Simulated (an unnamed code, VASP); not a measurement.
## MgO: VASP beside the unnamed code

```xyz
2
Lattice="-0.0104 2.0744 2.0744 2.0744 -0.0104 2.0744 2.0744 2.0744 -0.0104" Properties=species:S:1:pos:R:3 pbc="T T T"
Mg    0.0000    0.0000    0.0000
O     2.0692    2.0692    2.0692
```

Change from the starting cell: equal xy, yz and zx engineering shears of -0.5 %.

Alike in both runs: task relaxation of the atoms; functional LDA; k mesh 10 × 10 × 10; no spin polarisation.

|  | VASP | unnamed code |
| --- | --- | --- |
| version | VASP 6.6.1 | unnamed code |
| potentials or method | VASP PAW LDA potentials, release 64 (Mg, O), cutoff 520 eV | all-electron LAPW, scalar-relativistic |
| occupations | gaussian, width 0.01 eV | fixed |

|  | VASP | unnamed code | unnamed code less VASP |
| --- | --- | --- | --- |
| gap on the k mesh at the Fermi level, each at its own relaxed structure (eV) | 5.00 | 5.00 | 0.000 |

LDA's correlation is that of Perdew and Zunger in VASP and of Perdew and Wang (1992) in the unnamed code. The unnamed code ran all-electron here, and VASP with PAW potentials.

Noted on VASP's run: the relaxation stopped at its first step, so nothing moved.

Cost of the runs:

|  | VASP | unnamed code |
| --- | --- | --- |
| wall time | not given | 15 s |
| run on | 1 core | 1 thread |
| processor | Intel Xeon Platinum 8488C (Sapphire Rapids) | Arm Neoverse V1 |
| launch command | `mpirun -np 1 vasp_std > vasp.out` | `dft run input.yaml --threads 1 --pin off --max-ram 3072MiB --backend cpu --events-out ev --progress --plain --runs-dir out` |

Each run was timed once on a shared host, so it is rough. The unnamed code's time covers its whole relaxation. The unnamed code was a development build.
